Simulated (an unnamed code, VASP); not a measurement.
## Two plane-wave programs on InSe2

```xyz
6
Lattice="3.9792 0.0000 0.0000 0.0000 3.9792 0.0000 0.0000 0.0000 9.1256" Properties=species:S:1:pos:R:3 pbc="T T T"
In    0.0000    1.9896    6.4347
In    1.9896    0.0000    2.6909
Se    0.0000    1.9896    3.3491
Se    1.9896    0.0000    5.7765
Se    0.0000    0.0000    0.0000
Se    1.9896    1.9896    0.0000
```

Alike in both runs: task single point; functional PBEsol; k mesh 12 × 12 × 6; occupations gaussian, width 0.15 eV; no spin polarisation.

```csv
,VASP,unnamed code
version,VASP 6.6.1,unnamed code
potentials or method,"VASP PAW PBE potentials, release 64 (In_d, Se)","scalar-relativistic, plane waves, PAW"
plane-wave cutoff (eV),500,420
valence electrons in the cell,50,90
```

```csv
,VASP,unnamed code,unnamed code less VASP
gap on the k mesh at the Fermi level (eV),none,none,-
pressure (GPa),-4.4,-4.5,-0.06
"traceless stress, the component that is largest in VASP (GPa)",3.95,3.97,+0.021
rms of the force components (eV/Å),0.107,0.107,+0.0004
```

VASP's potentials were made for PBE, not for PBEsol, and the unnamed code warns of the same on its side. Atom by atom the forces differ by 0.000 eV/Å (rms over components). A gap of «none» marks a metal or a gap that the smearing closes. VASP's potentials hold 50 valence electrons a cell and the unnamed code's 90, so a difference there can come from the potentials and not from the codes.

Time and hardware:

|  | VASP | unnamed code |
| --- | --- | --- |
| wall time | not given | 37 s |
| run on | 1 core | 4 threads |
| processor | virtual AMD Turin | Arm Neoverse N1 |
| launch command | `mpirun -np 1 vasp_std > vasp.out` | `dft run input.yaml --threads 4 --pin off --max-ram 8192MiB --backend cpu --events-out ev --progress --plain --runs-dir out` |

Each time is that of a single run on a shared host, so it is rough. A time includes anything else that the run computed. The unnamed code was a development build.
